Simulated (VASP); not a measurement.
# Y (Fm-3m) in VASP: notebook

Y is run at these levels: LDA; tasks: single point, relaxation of cell and atoms.

Program: VASP 6.6.1. These are calculated values, not measurements. Logs are shortened: lines on timing, memory, paths and dates and some standing lists are left out, and cuts for length are marked.

**1. The cell of the first run**

It takes space group Fm-3m (No. 225, cubic). The conventional cell has a = 4.897 Å, b = 4.897 Å, c = 4.897 Å, α = 90.00°, β = 90.00°, γ = 90.00°. Within 4.6 Å of Y (site symmetry m-3m) lie 12 Y at 3.46 Å.

This isn't the form of Y at room conditions, which is hcp.

**2. Single point, LDA**

Input file INCAR:

```
SYSTEM = Y
PREC = Accurate
ENCUT = 520
EDIFF = 1E-6
ISMEAR = -1
SIGMA = 0.05
LREAL = .False.
LASPH = .True.
NELM = 60
ALGO = Normal
ISIF = 2
LWAVE = .False.
LCHARG = .False.
NBANDS = 30
```

Input file KPOINTS:

```
Automatic mesh
0
Gamma
  5 5 5
  0 0 0
```

Input file POSCAR:

```
Y
1.0
    4.8967992153      0.0000000000      0.0000000000
    0.0000000000      4.8967992153      0.0000000000
    0.0000000000      0.0000000000      4.8967992153
Y
4
Direct
    0.0000000000      0.0000000000      0.0000000000
    0.0000000000      0.5000000000      0.5000000000
    0.5000000000      0.0000000000      0.5000000000
    0.5000000000      0.5000000000      0.0000000000
```

Potentials or basis: VASP PAW LDA potentials, release 64 (Y_sv).

Run with:

```sh
cat potpaw_LDA.64/Y_sv/POTCAR > POTCAR
mpirun -np 1 vasp_std > vasp.out
```

OUTCAR:

```text
SYSTEM = Y
   PREC = Accurate
   ENCUT = 520
   EDIFF = 1E-6
   ISMEAR = -1
   LREAL = .False.
   LASPH = .True.
   NELM = 60
   ISIF = 2

 ion  position               nearest neighbor table
   1  0.000  0.000  0.000-   2 3.46   3 3.46   4 3.46   2 3.46   3 3.46   2 3.46   4 3.46   2 3.46
                             3 3.46   4 3.46   3 3.46   4 3.46
   2  0.000  0.500  0.500-   1 3.46   3 3.46   4 3.46   1 3.46   4 3.46   1 3.46   3 3.46   1 3.46
                             3 3.46   4 3.46   4 3.46   3 3.46
   3  0.500  0.000  0.500-   1 3.46   2 3.46   4 3.46   1 3.46   4 3.46   2 3.46   4 3.46   4 3.46
                             1 3.46   2 3.46   1 3.46   2 3.46
   4  0.500  0.500  0.000-   1 3.46   2 3.46   3 3.46   2 3.46   3 3.46   1 3.46   3 3.46   3 3.46
                             1 3.46   2 3.46   2 3.46   1 3.46

  LATTYP: Found a simple cubic cell.
 ALAT       =     4.8967992153

  Lattice vectors:

 A1 = (   4.8967992153,   0.0000000000,   0.0000000000)
 A2 = (   0.0000000000,   4.8967992153,   0.0000000000)
 A3 = (   0.0000000000,   0.0000000000,   4.8967992153)

Analysis of symmetry for initial positions (statically):
=====================================================================
 Subroutine PRICEL returns following result:

  LATTYP: Found a face centered cubic cell.
 ALAT       =     4.8967992153

  Lattice vectors:

 A1 = (   2.4483996076,  -2.4483996076,   0.0000000000)
 A2 = (   2.4483996076,   0.0000000000,   2.4483996076)
 A3 = (   0.0000000000,  -2.4483996076,   2.4483996077)

   4 primitive cells build up your supercell.

 Routine SETGRP: Setting up the symmetry group for a
 simple cubic supercell.

 Subroutine GETGRP returns: Found 48 space group operations
 (whereof 48 operations were pure point group operations)
 out of a pool of 48 trial point group operations.

The static configuration has the point symmetry O_h .

Analysis of symmetry for dynamics (positions and initial velocities):
=====================================================================
 Subroutine PRICEL returns following result:

  LATTYP: Found a face centered cubic cell.
 ALAT       =     4.8967992153

  Lattice vectors:

 A1 = (   2.4483996076,  -2.4483996076,   0.0000000000)
 A2 = (   2.4483996076,   0.0000000000,   2.4483996076)
 A3 = (   0.0000000000,  -2.4483996076,   2.4483996077)

   4 primitive cells build up your supercell.

 Routine SETGRP: Setting up the symmetry group for a
 simple cubic supercell.

 Subroutine GETGRP returns: Found 48 space group operations
 (whereof 48 operations were pure point group operations)
 out of a pool of 48 trial point group operations.

The dynamic configuration has the point symmetry O_h .

 Subroutine INISYM returns: Found 48 space group operations
 (whereof 48 operations are pure point group operations),
 and found     4 'primitive' translations

----------------------------------------------------------------------------------------

                                     Primitive cell

  volume of cell :      29.3546

  direct lattice vectors                    reciprocal lattice vectors
     2.448399608 -2.448399608  0.000000000     0.204215030 -0.204215030 -0.204215030
     2.448399608  0.000000000  2.448399608     0.204215030  0.204215030  0.204215030
     0.000000000 -2.448399608  2.448399608    -0.204215030 -0.204215030  0.204215030

  length of vectors
     3.462559931  3.462559931  3.462559931     0.353710808  0.353710808  0.353710808

  position of ions in fractional coordinates (direct lattice)
     0.000000000  0.000000000  0.000000000

  ion indices of the primitive-cell ions
   primitive index   ion index
                 1           1

----------------------------------------------------------------------------------------

 KPOINTS: Automatic mesh

Automatic generation of k-mesh.
 Grid dimensions read from file:
 generate k-points for:    5    5    5

 Generating k-lattice:

  Cartesian coordinates                     Fractional coordinates (reciprocal lattice)
     0.040843006  0.000000000  0.000000000     0.200000000  0.000000000  0.000000000
     0.000000000  0.040843006  0.000000000     0.000000000  0.200000000  0.000000000
     0.000000000  0.000000000  0.040843006     0.000000000  0.000000000  0.200000000

  Length of vectors
     0.040843006  0.040843006  0.040843006

  Shift w.r.t. Gamma in fractional coordinates (k-lattice)
     0.000000000  0.000000000  0.000000000

 Subroutine IBZKPT returns following result:
 ===========================================

 Found     10 irreducible k-points:

 Following reciprocal coordinates:
            Coordinates               Weight
  0.000000  0.000000  0.000000      1.000000
  0.200000  0.000000  0.000000      6.000000
  0.400000  0.000000  0.000000      6.000000
  0.200000  0.200000  0.000000     12.000000
  0.400000  0.200000  0.000000     24.000000
  0.400000  0.400000  0.000000     12.000000
  0.200000  0.200000  0.200000      8.000000
  0.400000  0.200000  0.200000     24.000000
  0.400000  0.400000  0.200000     24.000000
  0.400000  0.400000  0.400000      8.000000
   k-points           NKPTS =     10   k-points in BZ     NKDIM =     10   number of bands    NBANDS=     30
   number of dos      NEDOS =    301   number of ions     NIONS =      4
   total plane-waves  NPLWV =  46656
   dimension x,y,z NGX =    36 NGY =   36 NGZ =   36
   dimension x,y,z NGXF=    72 NGYF=   72 NGZF=   72
   ions per type =               4
   NGX,Y,Z   is equivalent  to a cutoff of  12.22, 12.22, 12.22 a.u.
   NGXF,Y,Z  is equivalent  to a cutoff of  24.44, 24.44, 24.44 a.u.
 SYSTEM =  Y
   PREC   = accura    normal or accurate (medium, high low for compatibility)
   ISTART =      0    job   : 0-new  1-cont  2-samecut
   ICHARG =      2    charge: 1-file 2-atom 10-const
   ISPIN  =      1    spin polarized calculation?
   LNONCOLLINEAR =      F non collinear calculations
   LSORBIT =      F    spin-orbit coupling
   LASPH  =      T    aspherical Exc in radial PAW
   ENCUT  =  520.0 eV  38.22 Ry    6.18 a.u.   9.10  9.10  9.10*2*pi/ulx,y,z
   NELM   =     60;   NELMIN=  2; NELMDL= -5     # of ELM steps
   EDIFF  = 0.1E-05   stopping-criterion for ELM
   LREAL  =      F    real-space projection
   EDIFFG = 0.1E-04   stopping-criterion for IOM
   NSW    =      0    number of steps for IOM
   IBRION =     -1    ionic relax: 0-MD 1-quasi-New 2-CG
   NFREE  =      0    steps in history (QN), initial steepest desc. (CG)
   ISIF   =      2    stress and relaxation
   ISYM   =      2    0-nonsym 1-usesym 2-fastsym
   POTIM  = 0.5000    time-step for ionic-motion
   TEBEG  =    0.0;   TEEND  =   0.0 temperature during run
   PSTRESS=    0.0 pullay stress
   NELECT =      44.0000    total number of electrons
   NUPDOWN=      -1.0000    fix difference up-down
   EMIN   =  10.00;   EMAX   =-10.00  energy-range for DOS
   EFERMI =   0.00;   METHOD = LEGACY
   ISMEAR =    -1;   SIGMA  =   0.05  broadening in eV -4-tet -1-fermi 0-gaus
   EFERMI_NEDOS =   21; number of points for ismear=-14 and -15
   IALGO  =     38    algorithm
   IMIX   =      4    mixing-type and parameters
     AMIX     =   0.40;   BMIX     =  1.00
     AMIX_MAG =   1.60;   BMIX_MAG =  1.00
  volume/ion in A,a.u.               =      29.35       198.09
  Fermi-wavevector in a.u.,A,eV,Ry     =   1.180267  2.230380 18.953311  1.393029
  Thomas-Fermi vector in A             =   2.316562
   LORBIT       =      0    0 simple, 1 ext, 2 COOP (PROOUT), +10 PAW based schemes
   GGA     = CA    functional components
   LHFCALC =     F    Hartree Fock is set to
   AEXX    =    0.0000 exact exchange contribution
   IVDW    =     0    specifies the selected vdW correction
   LEPSILON=     F    determine dielectric tensor
   LRPA    =     F    only Hartree local field effects (RPA)
 non-spin polarized calculation
  energy-cutoff  :      520.00
  volume of cell :      117.42
 maximum number of plane-waves:      3174
   NGX = 19   NGY = 19   NGZ = 19

 number of electron      43.9999992 magnetization

 Free energy of the ion-electron system (eV)
  ---------------------------------------------------
  ext. energy  EPLUGINS =         0.00000000
  ---------------------------------------------------
  free energy    TOTEN  =       -27.78115121 eV

  energy without entropy =      -27.73874047  energy(sigma->0) =      -27.75994584

 E-fermi :   3.4359     XC(G=0): -10.0838

 val. band max:        3.3741933936   @ k =   0.4000   0.2000   0.0000
 cond. band min:       3.4924837876   @ k =   0.4000   0.4000   0.2000
 fundamental gap:      0.1182903940
 Fermi energy:         3.4359488254

 k-point     1 :       0.0000    0.0000    0.0000
  band No.  band energies     occupation
      1     -38.7589      2.00000
      2     -38.6201      2.00000
      3     -38.6201      2.00000
      4     -38.6201      2.00000
      5     -19.2377      2.00000
      6     -19.2377      2.00000
[... 22 lines left out ...]
     29       6.0816      0.00000
     30       7.5482      0.00000

 k-point     2 :       0.2000    0.0000    0.0000
  band No.  band energies     occupation
      1     -38.7458      2.00000
      2     -38.6334      2.00000
      3     -38.6200      2.00000
      4     -38.6200      2.00000
      5     -19.1948      2.00000
      6     -19.1948      2.00000
[... 22 lines left out ...]
     29       5.5044      0.00000
     30       6.9985      0.00000

 k-point     3 :       0.4000    0.0000    0.0000
  band No.  band energies     occupation
      1     -38.7112      2.00000
      2     -38.6683      2.00000
      3     -38.6198      2.00000
      4     -38.6198      2.00000
      5     -19.0805      2.00000
      6     -19.0805      2.00000
[... 22 lines left out ...]
     29       6.1518      0.00000
     30       6.1519      0.00000

 k-point     4 :       0.2000    0.2000    0.0000
  band No.  band energies     occupation
      1     -38.7338      2.00000
      2     -38.6321      2.00000
      3     -38.6321      2.00000
      4     -38.6212      2.00000
      5     -19.1533      2.00000
      6     -19.1523      2.00000
[... 154 lines left out ...]
     29       5.7553      0.00000
     30       6.3037      0.00000

 k-point     9 :       0.4000    0.4000    0.2000
  band No.  band energies     occupation
      1     -38.6753      2.00000
      2     -38.6512      2.00000
      3     -38.6512      2.00000
      4     -38.6404      2.00000
      5     -19.1862      2.00000
      6     -19.1647      2.00000
[... 22 lines left out ...]
     29       5.5493      0.00000
     30       5.8421      0.00000

 k-point    10 :       0.4000    0.4000    0.4000
  band No.  band energies     occupation
      1     -38.6643      2.00000
      2     -38.6510      2.00000
      3     -38.6510      2.00000
      4     -38.6510      2.00000
      5     -19.2599      2.00000
      6     -19.2599      2.00000
[... 22 lines left out ...]
     29       5.1960      0.00000
     30       5.3307      0.00000

------------------------ aborting loop because EDIFF is reached ----------------------------------------

  FORCE on cell =-STRESS in cart. coord.  units (eV):
  Direction    XX          YY          ZZ          XY          YZ          ZX
  --------------------------------------------------------------------------------------
  -------------------------------------------------------------------------------------
  Total       -0.1309316     -0.1309316     -0.1309316     -0.0000000     -0.0000000     -0.0000000
  in kB       -1.7865624     -1.7865624     -1.7865624     -0.0000000     -0.0000000     -0.0000000
  external PRESSURE =      -1.7865624 kB  Pullay stress =       0.0000000 kB

 VOLUME and BASIS-vectors are now :
 -----------------------------------------------------------------------------
  energy-cutoff  :      520.00
  volume of cell :      117.42
      direct lattice vectors                 reciprocal lattice vectors
     4.896799215  0.000000000  0.000000000     0.204215030  0.000000000  0.000000000
     0.000000000  4.896799215  0.000000000     0.000000000  0.204215030  0.000000000
     0.000000000  0.000000000  4.896799215     0.000000000  0.000000000  0.204215030

 POSITION                                       TOTAL-FORCE (eV/Angst)
 -----------------------------------------------------------------------------------
      0.00000      0.00000      0.00000        -0.000000     -0.000000      0.000000
      0.00000      2.44840      2.44840         0.000000      0.000000      0.000000
      2.44840      0.00000      2.44840        -0.000000      0.000000     -0.000000
      2.44840      2.44840      0.00000         0.000000     -0.000000     -0.000000
 -----------------------------------------------------------------------------------
    total drift:                                0.000000      0.000000      0.000000

  FREE ENERGIE OF THE ION-ELECTRON SYSTEM (eV)
  ---------------------------------------------------
  free  energy   TOTEN  =       -27.7811512144 eV

  energy  without entropy=      -27.7387404653  energy(sigma->0) =      -27.75994584
```

Wall time 19 s (1 thread of Intel Xeon 8481C, shared host); peak memory 0.18 GiB.

Results:

| Item | Value |
| --- | --- |
| Free energy | -27.7812 eV |
| Pressure | -0.2 GPa |
| Band gap on the k mesh | zero (bands 22 and 23 overlap by 1.73 eV) |

(Part 1 of 3 ends here.)

The gap in the log of VASP goes by the Fermi energy; the results here count the filled bands.